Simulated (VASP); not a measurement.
# TiC8 in VASP: single point with PBE+D3(BJ)

Aim: the single point of TiC8 with PBE+D3(BJ).

Everything below comes from runs of VASP 6.6.1. Logs are shortened: lines on timing, memory, paths and dates and some standing lists are left out, and cuts for length are marked.

## Step 1: The cell of the first run

The cell holds a slab with vacuum, 9 atoms: a = 4.931 Å, b = 4.931 Å, c = 15.500 Å, α = 90.00°, β = 90.00°, γ = 120.00°.

## Step 2: Single point, PBE+D3(BJ), collinear spin

INCAR reads:

```
  ALGO = Normal
  DIPOL = 0.5 0.5 0.273
  EDIFF = 1E-6
  ENCUT = 520
  GGA = PE
  GGA_COMPAT = False
  IDIPOL = 3
  ISIF = 2
  ISMEAR = 0
  ISPIN = 2
  IVDW = 12
  LASPH = True
  LCHARG = True
  LDIPOL = True
  LELF = True
  LMAXMIX = 4
  LORBIT = 11
  LREAL = False
  LVACPOTAV = True
  LVHAR = True
  LWAVE = False
  MAGMOM = 0 0 0 0 0 0 0 0 2
  NBANDS = 36
  NELM = 200
  NELMDL = -8
  PREC = Accurate
  SIGMA = 0.1
```

KPOINTS reads:

```
k-points
0
Gamma
  6 6 1
```

POSCAR reads:

```
TiC8
1.0
    4.9314011428      0.0000000001      0.0000000000
   -2.4657005715      4.2707186659      0.0000000000
    0.0000000000      0.0000000000     15.5000000000
C Ti
8 1
Direct
    0.1666666667      0.3333333333      0.2580645161
    0.1666666667      0.8333333333      0.2580645161
    0.6666666667      0.3333333333      0.2580645161
    0.6666666666      0.8333333333      0.2580645161
    0.3333333334      0.1666666667      0.2580645161
    0.3333333334      0.6666666667      0.2580645161
    0.8333333334      0.1666666667      0.2580645161
    0.8333333333      0.6666666667      0.2580645161
    0.2500000000      0.5000000000      0.3945931429
```

Potentials or basis: VASP PAW PBE potentials, release 64 (C, Ti_sv).

The run is started by

```sh
$ cat potpaw_PBE.64/C/POTCAR potpaw_PBE.64/Ti_sv/POTCAR > POTCAR
$ mpirun -np 1 vasp_std > vasp.out
```

OUTCAR:

```text
EDIFF = 1E-6
   ENCUT = 520
   GGA = PE
   ISIF = 2
   ISMEAR = 0
   ISPIN = 2
   IVDW = 12
   LASPH = True
   LORBIT = 11
   LREAL = False
   NELM = 200
   NELMDL = -8
   PREC = Accurate
 IVDW          = 12

 ion  position               nearest neighbor table
   1  0.167  0.333  0.258-   7 1.42   5 1.42   6 1.42   9 2.23
   2  0.167  0.833  0.258-   6 1.42   8 1.42   5 1.42
   3  0.667  0.333  0.258-   5 1.42   7 1.42   8 1.42
   4  0.667  0.833  0.258-   6 1.42   8 1.42   7 1.42
   5  0.333  0.167  0.258-   3 1.42   1 1.42   2 1.42
   6  0.333  0.667  0.258-   4 1.42   2 1.42   1 1.42   9 2.23
   7  0.833  0.167  0.258-   1 1.42   3 1.42   4 1.42
   8  0.833  0.667  0.258-   4 1.42   2 1.42   3 1.42
   9  0.250  0.500  0.395-   1 2.23   6 2.23

  LATTYP: Found a hexagonal cell.
 ALAT       =     4.9314011428
 C/A-ratio  =     3.1431229282

  Lattice vectors:

 A1 = (   4.9314011428,   0.0000000001,   0.0000000000)
 A2 = (  -2.4657005715,   4.2707186659,   0.0000000000)
 A3 = (   0.0000000000,   0.0000000000,  15.5000000000)

Analysis of symmetry for initial positions (statically):
=====================================================================
 Subroutine PRICEL returns:
 Original cell was already a primitive cell.

 Routine SETGRP: Setting up the symmetry group for a
 hexagonal supercell.

 Subroutine GETGRP returns: Found  4 space group operations
 (whereof  2 operations were pure point group operations)
 out of a pool of 24 trial point group operations.

The static configuration has the point symmetry C_1h.
 The point group associated with its full space group is C_2v.

Analysis of symmetry for dynamics (positions and initial velocities):
=====================================================================
 Subroutine PRICEL returns:
 Original cell was already a primitive cell.

 Routine SETGRP: Setting up the symmetry group for a
 hexagonal supercell.

 Subroutine GETGRP returns: Found  4 space group operations
 (whereof  2 operations were pure point group operations)
 out of a pool of 24 trial point group operations.

The dynamic configuration has the point symmetry C_1h.
 The point group associated with its full space group is C_2v.

Analysis of structural, dynamic, and magnetic symmetry:
=====================================================================
 Subroutine PRICEL returns:
 Original cell was already a primitive cell.

 Routine SETGRP: Setting up the symmetry group for a
 hexagonal supercell.

 Subroutine GETGRP returns: Found  4 space group operations
 (whereof  2 operations were pure point group operations)
 out of a pool of 24 trial point group operations.

The overall configuration has the point symmetry C_1h.
 The point group associated with its full space group is C_2v.

 Subroutine INISYM returns: Found  4 space group operations
 (whereof  2 operations are pure point group operations),
 and found     1 'primitive' translations

----------------------------------------------------------------------------------------

                                     Primitive cell

  volume of cell :     326.4397

  direct lattice vectors                    reciprocal lattice vectors
     4.931401143  0.000000000  0.000000000     0.202782124  0.117076314  0.000000000
    -2.465700572  4.270718666  0.000000000    -0.000000000  0.234152628  0.000000000
     0.000000000  0.000000000 15.500000000     0.000000000  0.000000000  0.064516129

  length of vectors
     4.931401143  4.931401143 15.500000000     0.234152628  0.234152628  0.064516129

  position of ions in fractional coordinates (direct lattice)
     0.166666667  0.333333333  0.258064516
     0.166666667  0.833333333  0.258064516
     0.666666667  0.333333333  0.258064516
     0.666666667  0.833333333  0.258064516
     0.333333333  0.166666667  0.258064516
     0.333333333  0.666666667  0.258064516
     0.833333333  0.166666667  0.258064516
[... 61 lines left out ...]
   ions per type =               8   1
   NGX,Y,Z   is equivalent  to a cutoff of  13.48, 13.48, 12.87 a.u.
   NGXF,Y,Z  is equivalent  to a cutoff of  26.97, 26.97, 25.74 a.u.
 SYSTEM =  unknown system
   PREC   = accura    normal or accurate (medium, high low for compatibility)
   ISTART =      0    job   : 0-new  1-cont  2-samecut
   ICHARG =      2    charge: 1-file 2-atom 10-const
   ISPIN  =      2    spin polarized calculation?
   LNONCOLLINEAR =      F non collinear calculations
   LSORBIT =      F    spin-orbit coupling
   LASPH  =      T    aspherical Exc in radial PAW
   ENCUT  =  520.0 eV  38.22 Ry    6.18 a.u.   9.17  9.17 28.82*2*pi/ulx,y,z
   NELM   =    200;   NELMIN=  2; NELMDL= -8     # of ELM steps
   EDIFF  = 0.1E-05   stopping-criterion for ELM
   LREAL  =      F    real-space projection
   EDIFFG = 0.1E-04   stopping-criterion for IOM
   NSW    =      0    number of steps for IOM
   IBRION =     -1    ionic relax: 0-MD 1-quasi-New 2-CG
   NFREE  =      0    steps in history (QN), initial steepest desc. (CG)
   ISIF   =      2    stress and relaxation
   ISYM   =      2    0-nonsym 1-usesym 2-fastsym
   POTIM  = 0.5000    time-step for ionic-motion
   TEBEG  =    0.0;   TEEND  =   0.0 temperature during run
   PSTRESS=    0.0 pullay stress
   NELECT =      44.0000    total number of electrons
   NUPDOWN=      -1.0000    fix difference up-down
   EMIN   =  10.00;   EMAX   =-10.00  energy-range for DOS
   EFERMI =   0.00;   METHOD = LEGACY
   ISMEAR =     0;   SIGMA  =   0.10  broadening in eV -4-tet -1-fermi 0-gaus
   EFERMI_NEDOS =   21; number of points for ismear=-14 and -15
   IALGO  =     38    algorithm
   IMIX   =      4    mixing-type and parameters
     AMIX     =   0.40;   BMIX     =  1.00
     AMIX_MAG =   1.60;   BMIX_MAG =  1.00
  volume/ion in A,a.u.               =      36.27       244.77
  Fermi-wavevector in a.u.,A,eV,Ry     =   0.839379  1.586196  9.586080  0.704557
  Thomas-Fermi vector in A             =   1.953588
   LORBIT       =     11    0 simple, 1 ext, 2 COOP (PROOUT), +10 PAW based schemes
   GGA     = PE    functional components
   LHFCALC =     F    Hartree Fock is set to
   AEXX    =    0.0000 exact exchange contribution
   IVDW    =    12    specifies the selected vdW correction
   LEPSILON=     F    determine dielectric tensor
   LRPA    =     F    only Hartree local field effects (RPA)
 spin polarized calculation
 Gauss-broadening in eV      SIGMA  =   0.10
  energy-cutoff  :      520.00
  volume of cell :      326.44
 maximum number of plane-waves:      8828
 NGX is ok and might be reduce to    40
   NGX = 19   NGY = 19   NGZ = 57

 number of electron      43.9999996 magnetization       2.5722518

 dipolmoment           0.000000      0.000000     -0.051775 electrons x Angstroem

 Free energy of the ion-electron system (eV)
  ---------------------------------------------------
  ext. energy  EPLUGINS =         0.00000000
  ---------------------------------------------------
  free energy    TOTEN  =       -77.59859090 eV

  energy without entropy =      -77.57197670  energy(sigma->0) =      -77.58528380

 E-fermi :  -0.7965     XC(G=0):  -3.8083

 val. band max:       -0.8126473179   @ k =   0.1667   0.0000   0.0000
 cond. band min:      -0.7864458364   @ k =  -0.3333   0.1667   0.0000
 fundamental gap:      0.0262014815
 Fermi energy:        -0.7964764081

 spin component 1

 k-point     1 :       0.0000    0.0000    0.0000
  band No.  band energies     occupation
      1     -58.6195      1.00000
      2     -35.0003      1.00000
      3     -34.9656      1.00000
      4     -34.9543      1.00000
      5     -21.0857      1.00000
      6     -15.9258      1.00000
[... 470 lines left out ...]
     33       4.8629      0.00000
     34       4.9087      0.00000
 Fermi energy:        -0.7964764081

 spin component 2

 k-point     1 :       0.0000    0.0000    0.0000
  band No.  band energies     occupation
      1     -57.0130      1.00000
      2     -33.4627      1.00000
      3     -33.3326      1.00000
      4     -33.3029      1.00000
      5     -21.0654      1.00000
      6     -15.9018      1.00000
[... 470 lines left out ...]
     33       4.9424      0.00000
     34       5.0224      0.00000
 [bands above 34 left out]

------------------------ aborting loop because EDIFF is reached ----------------------------------------

 Edisp (eV)   -0.97702

 E8    (eV) :    -0.3451

  FORCE on cell =-STRESS in cart. coord.  units (eV):
  Direction    XX          YY          ZZ          XY          YZ          ZX
  --------------------------------------------------------------------------------------
  -------------------------------------------------------------------------------------
  Total       2.84074     2.22817    -0.02759     0.00000     0.00000     0.00000
  in kB      13.94244    10.93595    -0.13542     0.00000     0.00000     0.00000
  external pressure =        8.25 kB  Pullay stress =        0.00 kB

 VOLUME and BASIS-vectors are now :
 -----------------------------------------------------------------------------
  energy-cutoff  :      520.00
  volume of cell :      326.44
      direct lattice vectors                 reciprocal lattice vectors
     4.931401143  0.000000000  0.000000000     0.202782124  0.117076314  0.000000000
    -2.465700572  4.270718666  0.000000000    -0.000000000  0.234152628  0.000000000
     0.000000000  0.000000000 15.500000000     0.000000000  0.000000000  0.064516129

 POSITION                                       TOTAL-FORCE (eV/Angst)
 -----------------------------------------------------------------------------------
      0.00000      1.42357      4.00000         0.000000     -0.296042     -0.370344
     -1.23285      3.55893      4.00000        -0.418900      0.055449      0.251126
      2.46570      1.42357      4.00000         0.000000     -0.100841     -0.141526
      1.23285      3.55893      4.00000         0.418900      0.055449      0.251126
      1.23285      0.71179      4.00000         0.418900     -0.055449      0.251126
      0.00000      2.84715      4.00000        -0.000000      0.296042     -0.370344
      3.69855      0.71179      4.00000        -0.418900     -0.055449      0.251126
      2.46570      2.84715      4.00000        -0.000000      0.100841     -0.141526
     -0.00000      2.13536      6.11619        -0.000000     -0.000000      0.019236
 -----------------------------------------------------------------------------------
    total drift:                               -0.000000      0.000000      0.000881

  FREE ENERGIE OF THE ION-ELECTRON SYSTEM (eV)
  ---------------------------------------------------
  free  energy   TOTEN  =       -78.5756117230 eV

  energy  without entropy=      -78.5489975210  energy(sigma->0) =      -78.56230462

 vacuum level on the upper side and lower side of the slab         2.473         2.930

 total charge

# of ion       s       p       d       tot
------------------------------------------
    1        0.859   1.829   0.000   2.688
    2        0.861   1.790   0.000   2.651
    3        0.861   1.791   0.000   2.652
    4        0.861   1.790   0.000   2.651
    5        0.861   1.790   0.000   2.651
    6        0.859   1.829   0.000   2.688
    7        0.861   1.790   0.000   2.651
    8        0.861   1.791   0.000   2.652
    9        2.134   5.985   2.091  10.209
--------------------------------------------------
tot          9.016  20.387   2.091  31.493

 magnetization (x)

# of ion       s       p       d       tot
------------------------------------------
    1       -0.000  -0.003   0.000  -0.004
    2        0.001   0.003   0.000   0.004
    3        0.001   0.008   0.000   0.008
    4        0.001   0.003   0.000   0.004
    5        0.001   0.003   0.000   0.004
    6       -0.000  -0.003   0.000  -0.004
    7        0.001   0.003   0.000   0.004
    8        0.001   0.008   0.000   0.008
    9        0.060   0.012   1.631   1.704
--------------------------------------------------
tot          0.065   0.032   1.631   1.728
```

Wall time 25 min (1 thread of Intel Xeon 8259CL, shared host); peak memory 0.71 GiB.

Results:

```
Free energy                                           : -78.5756 eV
Largest force                                         : 0.492 eV/Å
Net moment                                            : 2.57 μB per cell
Site moments                                          : C -0.00, +0.00, +0.01 (each value once); Ti +1.70 μB
Valence electrons inside the program's atomic spheres : C 2.69, 2.65 (each value once); Ti 10.21
Dispersion energy per atom                            : -0.109 eV
```

Forces in eV/Å, atoms in the order of the input:
```
C    0.000 -0.296 -0.370
C   -0.419  0.055  0.251
C    0.000 -0.101 -0.142
C    0.419  0.055  0.251
C    0.419 -0.055  0.251
C    0.000  0.296 -0.370
C   -0.419 -0.055  0.251
C    0.000  0.101 -0.142
Ti   0.000  0.000  0.019
```

Levels at points of the mesh, in eV from the Fermi level:
Spin up:
```tsv
k point	band 20	band 21	band 22	band 23	band 24	band 25	band 26	band 27
(0.00, 0.00, 0.00)	-3.27	-1.50	-0.77	-0.69	-0.32	0.33	0.55	1.26
(0.50, 0.00, 0.00)	-3.81	-0.39	-0.39	-0.02	0.09	0.24	0.89	1.51
(0.00, 0.50, 0.00)	-3.72	-0.55	-0.45	-0.03	0.24	0.25	0.95	1.29
```
Spin down:
| k point | band 18 | band 19 | band 20 | band 21 | band 22 | band 23 | band 24 | band 25 |
| --- | --- | --- | --- | --- | --- | --- | --- | --- |
| (0.00, 0.00, 0.00) | -3.52 | -3.50 | -3.22 | -0.51 | 0.15 | 0.17 | 0.29 | 1.43 |
| (0.50, 0.00, 0.00) | -5.67 | -3.86 | -3.73 | 0.75 | 0.98 | 0.98 | 1.37 | 1.79 |
| (0.00, 0.50, 0.00) | -5.71 | -3.85 | -3.64 | 0.47 | 0.93 | 1.08 | 1.76 | 1.88 |
